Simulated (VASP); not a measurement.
# Al32H (a cell with a defect) in VASP: notebook

The runs below take Al32H (a cell with a defect) through single point, with PBEsol.

Everything below comes from runs of VASP 6.6.1. Logs are shortened: lines on timing, memory, paths and dates and some standing lists are left out, and cuts for length are marked.

**1. The cell of the first run**

The cell holds a defect, 33 atoms: a = 8.100 Å, b = 8.100 Å, c = 8.100 Å, α = 90.00°, β = 90.00°, γ = 90.00°.

**2. Single point, PBEsol**

The input, INCAR:

```
PREC = Accurate
ENCUT = 520
EDIFF = 1E-7
ISMEAR = 0
SIGMA = 0.1
LREAL = Auto
LASPH = T
NELM = 100
ALGO = Normal
ISIF = 2
LWAVE = F
LCHARG = F
GGA = PS
NBANDS = 70
```

The input, KPOINTS:

```
Automatic mesh
0
Gamma
  3 3 3
```

The input, POSCAR:

```
Al32H
1.0
    8.1000000000      0.0000000000      0.0000000000
    0.0000000000      8.1000000000      0.0000000000
    0.0000000000      0.0000000000      8.1000000000
Al H
32 1
Direct
    0.4949471605     -0.0019264198     -0.0025375309
    0.7467814815      0.2486933333     -0.0005246914
    0.7327988889      0.0042143210      0.2439112346
   -0.0023918519     -0.0023692593     -0.0009304938
    0.2485554321      0.2485808642     -0.0003569136
    0.4986245679      0.4986386420     -0.0010838272
    0.7488585185      0.7488781481     -0.0010383951
    0.2490238272     -0.0023775309      0.2505979012
    0.4949592593      0.2507628395      0.2500981481
    0.7474354321      0.4992430864      0.2492553086
    0.4992675309     -0.0010932099      0.5006607407
    0.7488941975      0.2492020988      0.4992993827
    0.7474569136     -0.0010869136      0.7489312346
   -0.0019432099      0.4949838272     -0.0025166667
    0.2486718519      0.7467886420     -0.0005203704
   -0.0024067901      0.2490590123      0.2506041975
    0.2507271605      0.4949918519      0.2501017284
    0.4992027160      0.7474553086      0.2492609877
    0.0042735802      0.0042616049      0.5154993827
    0.2487206173      0.2487333333      0.5014167901
    0.4980481481      0.4980629630      0.5004611111
    0.7456691358      0.7456740741      0.5024962963
    0.2508159259     -0.0018860494      0.7532365432
    0.4986576543      0.2492228395      0.7495407407
    0.7477297531      0.4980622222      0.7501101235
    0.0041835802      0.7328837037      0.2439565432
   -0.0011012346      0.4992795062      0.5006729630
    0.2491766667      0.7489071605      0.4993067901
   -0.0019011111      0.2508293827      0.7532337037
    0.2492144444      0.4986683951      0.7495424691
    0.4980472840      0.7477422222      0.7501092593
   -0.0011033333      0.7474659259      0.7489543210
    0.9352041975      0.9353148148      0.3130814815
```

Potentials or basis: VASP PAW PBE potentials, release 64 (Al, H).

Started as:

```bash
cat potpaw_PBE.64/Al/POTCAR potpaw_PBE.64/H/POTCAR > POTCAR
mpirun -np 1 vasp_std > vasp.out
```

OUTCAR:

```text
PREC = Accurate
   ENCUT = 520
   EDIFF = 1E-7
   ISMEAR = 0
   LREAL = Auto
   LASPH = T
   NELM = 100
   ISIF = 2
   GGA = PS

 ion  position               nearest neighbor table
   1  0.495  0.998  0.997-   3 2.77  23 2.80   5 2.85  15 2.85  31 2.85  24 2.86   8 2.86  13 2.87
                            18 2.88   2 2.88   7 2.88   9 2.89
   2  0.747  0.249  0.999-   3 2.80  29 2.85  14 2.85  24 2.85   6 2.85  25 2.86  13 2.87  10 2.87
                             4 2.87  16 2.87   9 2.88   1 2.88
   3  0.733  0.004  0.244-  33 1.82   1 2.77   9 2.78   2 2.80  11 2.81  18 2.81   7 2.87  12 2.87
                            16 2.92   4 2.92  22 2.96  26 3.11  19 3.11
   4  0.998  0.998  0.999-   7 2.85  29 2.86  23 2.86  32 2.87  13 2.87   2 2.87   5 2.87  15 2.87
                             8 2.88  16 2.88  26 2.92   3 2.92
   5  0.249  0.249  1.000-   9 2.85  29 2.85  17 2.85  23 2.85   1 2.85  14 2.85   6 2.86  30 2.86
                            24 2.86   4 2.87   8 2.87  16 2.87
   6  0.499  0.499  0.999-  31 2.85  25 2.85   2 2.85  15 2.85  30 2.86  24 2.86   9 2.86  17 2.86
                            10 2.86  18 2.86   5 2.86   7 2.87
   7  0.749  0.749  0.999-   4 2.85  31 2.86  25 2.86  10 2.86  18 2.86  32 2.86  13 2.86   6 2.87
                             3 2.87  26 2.87  14 2.88   1 2.88
   8  0.249  0.998  0.251-  28 2.85   1 2.86   9 2.86  11 2.87  18 2.87   5 2.87  20 2.87  15 2.87
                            16 2.88   4 2.88  26 2.92  19 2.92
   9  0.495  0.251  0.250-   3 2.78  17 2.80   5 2.85  20 2.85  21 2.85   6 2.86   8 2.86  10 2.87
[... 32 lines left out ...]
                             7 2.86  12 2.86  32 2.87  27 2.87
  26  0.004  0.733  0.244-  33 1.82  14 2.78  17 2.78  15 2.80  27 2.81  10 2.81   7 2.87  28 2.87
                             8 2.92   4 2.92  22 2.96   3 3.11  19 3.11
  27  0.999  0.499  0.501-  26 2.81  32 2.84  30 2.86  22 2.86  28 2.86  12 2.86  16 2.87  20 2.87
                            25 2.87  29 2.87  17 2.88  10 2.88
  28  0.249  0.749  0.499-   8 2.85  31 2.86  21 2.86  27 2.86  32 2.86  18 2.86  11 2.86  30 2.87
                            19 2.87  26 2.87  17 2.88  23 2.88
  29  0.998  0.251  0.753-  19 2.77  14 2.80   5 2.85   2 2.85  25 2.85  30 2.86   4 2.86  27 2.87
                            20 2.88  13 2.88  12 2.88  23 2.89
  30  0.249  0.499  0.750-  31 2.85  21 2.85  15 2.85  20 2.85   6 2.86  24 2.86  29 2.86  32 2.86
                            14 2.86  27 2.86   5 2.86  28 2.87
  31  0.498  0.748  0.750-  22 2.84  23 2.85   1 2.85  30 2.85   6 2.85  15 2.86  21 2.86  25 2.86
                             7 2.86  28 2.86  13 2.87  11 2.87
  32  0.999  0.747  0.749-  19 2.81  27 2.84  30 2.86  22 2.86  28 2.86   7 2.86   4 2.87  15 2.87
                            25 2.87  14 2.87  23 2.88  13 2.88
  33  0.935  0.935  0.313-  19 1.82   3 1.82  26 1.82

  LATTYP: Found a simple cubic cell.
 ALAT       =     8.1000000000

  Lattice vectors:

 A1 = (   8.1000000000,   0.0000000000,   0.0000000000)
 A2 = (   0.0000000000,   8.1000000000,   0.0000000000)
 A3 = (   0.0000000000,   0.0000000000,   8.1000000000)
[... 192 lines left out ...]
   EFERMI =   0.00;   METHOD = LEGACY
   ISMEAR =     0;   SIGMA  =   0.10  broadening in eV -4-tet -1-fermi 0-gaus
   EFERMI_NEDOS =   21; number of points for ismear=-14 and -15
   IALGO  =     38    algorithm
   IMIX   =      4    mixing-type and parameters
     AMIX     =   0.40;   BMIX     =  1.00
     AMIX_MAG =   1.60;   BMIX_MAG =  1.00
  volume/ion in A,a.u.               =      16.10       108.68
  Fermi-wavevector in a.u.,A,eV,Ry     =   0.928639  1.754874 11.733269  0.862371
  Thomas-Fermi vector in A             =   2.054837
   LORBIT       =      0    0 simple, 1 ext, 2 COOP (PROOUT), +10 PAW based schemes
   GGA     = PS    functional components
   LHFCALC =     F    Hartree Fock is set to
   AEXX    =    0.0000 exact exchange contribution
   IVDW    =     0    specifies the selected vdW correction
   LEPSILON=     F    determine dielectric tensor
   LRPA    =     F    only Hartree local field effects (RPA)
 non-spin polarized calculation
 Gauss-broadening in eV      SIGMA  =   0.10
  energy-cutoff  :      520.00
  volume of cell :      531.44
 maximum number of plane-waves:     14358
   NGX = 31   NGY = 31   NGZ = 31

 number of electron      97.0000000 magnetization

 Free energy of the ion-electron system (eV)
  ---------------------------------------------------
  ext. energy  EPLUGINS =         0.00000000
  ---------------------------------------------------
  free energy    TOTEN  =      -134.23348615 eV

  energy without entropy =     -134.20193226  energy(sigma->0) =     -134.21770921

 E-fermi :   7.7705     XC(G=0): -10.2550

 val. band max:        7.7228897251   @ k =   0.0000   0.0000   0.0000
 cond. band min:       7.8209353892   @ k =   0.0000   0.3333   0.0000
 fundamental gap:      0.0980456641
 Fermi energy:         7.7705386277

 k-point     1 :       0.0000    0.0000    0.0000
  band No.  band energies     occupation
      1      -3.3032      2.00000
      2      -1.5718      2.00000
      3      -0.9974      2.00000
      4      -0.9974      2.00000
      5      -0.9528      2.00000
      6      -0.9527      2.00000
[... 871 lines left out ...]
     59       9.6902      0.00000
     60       9.7035      0.00000
 [bands above 60 left out]

------------------------ aborting loop because EDIFF is reached ----------------------------------------

  FORCE on cell =-STRESS in cart. coord.  units (eV):
  Direction    XX          YY          ZZ          XY          YZ          ZX
  --------------------------------------------------------------------------------------
  -------------------------------------------------------------------------------------
  Total       -3.1752002     -3.1798302     -3.1997140     -0.5491881      0.5501670      0.5512442
  in kB       -9.5725278     -9.5864862     -9.6464314     -1.6556808      1.6586320      1.6618796
  external PRESSURE =      -9.6018151 kB  Pullay stress =       0.0000000 kB

 VOLUME and BASIS-vectors are now :
 -----------------------------------------------------------------------------
  energy-cutoff  :      520.00
  volume of cell :      531.44
      direct lattice vectors                 reciprocal lattice vectors
     8.100000000  0.000000000  0.000000000     0.123456790  0.000000000  0.000000000
     0.000000000  8.100000000  0.000000000     0.000000000  0.123456790  0.000000000
     0.000000000  0.000000000  8.100000000     0.000000000  0.000000000  0.123456790

 POSITION                                       TOTAL-FORCE (eV/Angst)
 -----------------------------------------------------------------------------------
      4.00907      8.08440      8.07945         0.004246      0.002718     -0.000574
      6.04893      2.01442      8.09575        -0.002583      0.001826     -0.000185
      5.93567      0.03414      1.97568         0.005776      0.002095      0.005972
      8.08063      8.08081      8.09246        -0.000908     -0.001132     -0.000905
      2.01330      2.01351      8.09711        -0.002220     -0.002461      0.000081
      4.03886      4.03897      8.09122        -0.001036     -0.001107     -0.002358
[... 25 lines left out ...]
      8.09106      6.05447      6.06653        -0.000406     -0.001851     -0.001401
      7.57515      7.57605      2.53596         0.009510      0.008921     -0.006999
 -----------------------------------------------------------------------------------
    total drift:                               -0.074098     -0.072376     -0.010234

  FREE ENERGIE OF THE ION-ELECTRON SYSTEM (eV)
  ---------------------------------------------------
  free  energy   TOTEN  =      -134.2334861537 eV

  energy  without entropy=     -134.2019322625  energy(sigma->0) =     -134.21770921
```

OSZICAR:

```text
N       E                     dE             d eps       ncg     rms          rms(c)
DAV:   1     0.119851608033E+03    0.11985E+03   -0.33993E+04  1960   0.111E+03
DAV:   2    -0.121157004148E+03   -0.24101E+03   -0.22522E+03  2312   0.145E+02
DAV:   3    -0.135042023094E+03   -0.13885E+02   -0.13255E+02  2432   0.284E+01
DAV:   4    -0.135328757701E+03   -0.28673E+00   -0.28400E+00  2320   0.422E+00
DAV:   5    -0.135332457666E+03   -0.37000E-02   -0.36966E-02  2366   0.552E-01    0.816E+00
DAV:   6    -0.134621634840E+03    0.71082E+00   -0.17651E-01  2784   0.136E+00    0.464E+00
DAV:   7    -0.134245402794E+03    0.37623E+00   -0.64312E-01  2200   0.193E+00    0.857E-01
DAV:   8    -0.134237297675E+03    0.81051E-02   -0.76371E-02  2240   0.740E-01    0.471E-01
DAV:   9    -0.134233704527E+03    0.35931E-02   -0.18954E-02  2272   0.277E-01    0.217E-01
DAV:  10    -0.134233599777E+03    0.10475E-03   -0.12456E-03  2336   0.923E-02    0.155E-01
DAV:  11    -0.134233552631E+03    0.47146E-04   -0.78722E-05  2282   0.236E-02    0.464E-02
DAV:  12    -0.134233479737E+03    0.72894E-04   -0.11469E-04  2752   0.320E-02    0.933E-03
DAV:  13    -0.134233487873E+03   -0.81354E-05   -0.87730E-05  2184   0.165E-02    0.804E-03
DAV:  14    -0.134233486985E+03    0.88710E-06   -0.20662E-06  2800   0.433E-03    0.357E-03
DAV:  15    -0.134233486563E+03    0.42199E-06   -0.19585E-06  2194   0.261E-03    0.219E-03
DAV:  16    -0.134233486197E+03    0.36690E-06   -0.19316E-07  2128   0.130E-03    0.868E-04
DAV:  17    -0.134233486154E+03    0.42824E-07   -0.21176E-07  1606   0.796E-04
   1 F= -.13423349E+03 E0= -.13421771E+03  d E =-.315539E-01
```

stdout:

```text
POSCAR found type information on POSCAR AlH
 POSCAR found :  2 types and      33 ions
 scaLAPACK will be used
 -----------------------------------------------------------------------------
|                                                                             |
|                                                                             |
|     You enforced a specific xc type in the INCAR file but a different       |
|     I HOPE YOU KNOW WHAT YOU ARE DOING!                                     |
|                                                                             |
 -----------------------------------------------------------------------------

 LDA part: xc-table for (Slater+PW92), standard interpolation
 POSCAR, INCAR and KPOINTS ok, starting setup
 FFT: planning ... GRIDC
 FFT: planning ... GRID_SOFT
 FFT: planning ... GRID
 WAVECAR not read
 entering main loop
```

Run time: 6.8 min. Hardware: 1 thread of Intel Xeon Platinum 8488C (Sapphire Rapids), shared host; peak memory 0.65 GiB.

Results:

```
Free energy            : -134.2335 eV
Pressure               : -1.0 GPa
Largest force          : 0.015 eV/Å
Band gap on the k mesh : zero (an odd number of electrons rules out a gap without spin polarisation)
```

Forces on the atoms (eV/Å):
```
Al   0.004  0.003 -0.001
Al  -0.003  0.002  0.000
Al   0.006  0.002  0.006
Al  -0.001 -0.001 -0.001
Al  -0.002 -0.002  0.000
Al  -0.001 -0.001 -0.002
Al  -0.003 -0.003 -0.003
Al   0.000 -0.002  0.001
Al   0.005  0.002  0.000
Al  -0.002  0.001  0.000
Al  -0.003 -0.002  0.005
Al  -0.002 -0.002 -0.003
Al  -0.002  0.000 -0.001
Al   0.003  0.004 -0.001
Al   0.002 -0.002  0.000
Al  -0.002  0.000  0.001
Al   0.002  0.005  0.000
Al   0.000 -0.002 -0.001
Al  -0.001  0.000 -0.002
Al  -0.001 -0.001  0.003
Al  -0.001 -0.001  0.001
Al   0.003  0.003 -0.003
Al   0.002 -0.002  0.002
Al  -0.004 -0.001 -0.001
Al  -0.003 -0.001  0.000
Al   0.002  0.004  0.005
Al  -0.002 -0.003  0.005
Al  -0.002 -0.002 -0.003
Al  -0.002  0.002  0.002
Al  -0.002 -0.004 -0.001
Al  -0.001 -0.002  0.000
Al   0.000 -0.002 -0.001
H    0.010  0.009 -0.007
```

Stress tensor (GPa, compression positive):
```
-0.96 -0.17  0.17
-0.17 -0.96  0.17
 0.17  0.17 -0.96
```

Caveat: the PAW data sets were made with another functional, which shifts forces and pressure a little.

**3. Single point, PBEsol**

The input, INCAR:

```
PREC     = Accurate       # precision mode
ENCUT    = 520            # plane-wave cutoff, eV
EDIFF    = 1E-6           # SCF threshold, eV
ISMEAR   = 0              # smearing method
SIGMA    = 0.1            # smearing width, eV
LREAL    = Auto         
LASPH    = True           # aspherical terms in the spheres
NELM     = 80             # most SCF steps
ALGO     = Normal         # electronic algorithm
ISIF     = 2              # what is computed and relaxed
LWAVE    = False          # write WAVECAR
LCHARG   = False          # write CHGCAR
GGA      = PS             # functional
NBANDS   = 70             # bands
```

KPOINTS is that of step 2.

The input, POSCAR:

```
Al32H
1.0
    8.1000000000      0.0000000000      0.0000000000
    0.0000000000      8.1000000000      0.0000000000
    0.0000000000      0.0000000000      8.1000000000
Al H
32 1
Direct
    0.4952871605     -0.0010962963     -0.0025248148
    0.7472414815      0.2508186420     -0.0016639506
    0.7343101235      0.0084892593      0.2406412346
   -0.0020855556     -0.0020659259      0.0005216049
    0.2487871605      0.2488079012      0.0003676543
    0.4992655556      0.4992801235     -0.0003718519
    0.7495338272      0.7495509877     -0.0005092593
    0.2485990123     -0.0020654321      0.2512388889
    0.4953007407      0.2517038272      0.2502491358
    0.7487571605      0.5003414815      0.2499643210
    0.5003369136     -0.0008135802      0.5003527160
    0.7495480247      0.2496660494      0.4996041975
    0.7487623457     -0.0008098765      0.7488220988
   -0.0011116049      0.4953145679     -0.0025095062
    0.2507975309      0.7472523457     -0.0016570370
   -0.0020897531      0.2486196296      0.2512432099
    0.2516753086      0.4953264198      0.2502524691
    0.5003150617      0.7487739506      0.2499666667
    0.0085056790      0.0085043210      0.5148935802
    0.2508129630      0.2508248148      0.5019137037
    0.4986887654      0.4987004938      0.5005956790
    0.7464306173      0.7464411111      0.5027106173
    0.2517087654     -0.0010829630      0.7538496296
    0.4992785185      0.2495144444      0.7498790123
    0.7485651852      0.4987061728      0.7504500000
    0.0084622222      0.7343627160      0.2406709877
   -0.0008235802      0.5003495062      0.5003600000
    0.2496520988      0.7495585185      0.4996108642
   -0.0010951852      0.2517216049      0.7538491358
    0.2495038272      0.4992890123      0.7498820988
    0.4986932099      0.7485750617      0.7504509877
   -0.0008234568      0.7487722222      0.7488340741
    0.9045925926      0.9046560494      0.3446120988
```

Potentials or basis: VASP PAW PBE potentials, release 64 (Al, H).

Started as:

```bash
cat potpaw_PBE.64/Al/POTCAR potpaw_PBE.64/H/POTCAR > POTCAR
mpirun -np 1 vasp_std > vasp.out
```

It took 6 min on 1 thread of Intel Xeon Platinum 8488C (Sapphire Rapids), shared host; peak memory 0.65 GiB.

The run converged. Its results:

```
Free energy            : -134.3076 eV
Pressure               : -0.9 GPa
Largest force          : 0.299 eV/Å
Band gap on the k mesh : zero (an odd number of electrons rules out a gap without spin polarisation)
```

Forces in eV/Å, atoms in the order of the input:
```
Al   0.004  0.008 -0.008
Al   0.001  0.016 -0.015
Al   0.011  0.024 -0.020
Al   0.001  0.000  0.003
Al  -0.001  0.000  0.000
Al   0.001  0.001 -0.005
Al   0.001  0.002 -0.007
Al  -0.004 -0.001  0.001
Al   0.005  0.009 -0.005
Al   0.003  0.009 -0.002
Al   0.011 -0.003 -0.003
Al   0.002  0.002 -0.007
Al   0.005  0.000 -0.010
Al   0.009  0.004 -0.008
Al   0.016  0.001 -0.015
Al  -0.001 -0.004  0.001
Al   0.010  0.005 -0.005
Al   0.009  0.003 -0.002
Al   0.023  0.023 -0.007
Al   0.016  0.016  0.002
Al   0.001  0.001 -0.002
Al   0.010  0.010 -0.008
Al   0.009  0.006  0.000
Al  -0.001  0.000 -0.004
Al   0.002  0.001 -0.001
Al   0.024  0.010 -0.020
Al  -0.003  0.011 -0.004
Al   0.002  0.002 -0.007
Al   0.006  0.009  0.000
Al   0.000 -0.001 -0.004
Al   0.001  0.002 -0.001
Al   0.000  0.005 -0.010
H   -0.172 -0.172  0.174
```

Stress tensor (GPa, compression positive):
```
-0.92 -0.19  0.19
-0.19 -0.92  0.19
 0.19  0.19 -0.93
```

Levels at points of the mesh, in eV from the Fermi level:
```
           k point  band 44  band 45  band 46  band 47  band 48  band 49  band 50  band 51  band 52  band 53
(0.00, 0.00, 0.00)    -0.68    -0.66     0.21     0.22     0.22     0.25     0.31     0.31     0.80     1.12
```

Caveat: the PAW data sets were made with another functional, which shifts forces and pressure a little.

The gap in the log of VASP goes by the Fermi energy; the results here count the filled bands.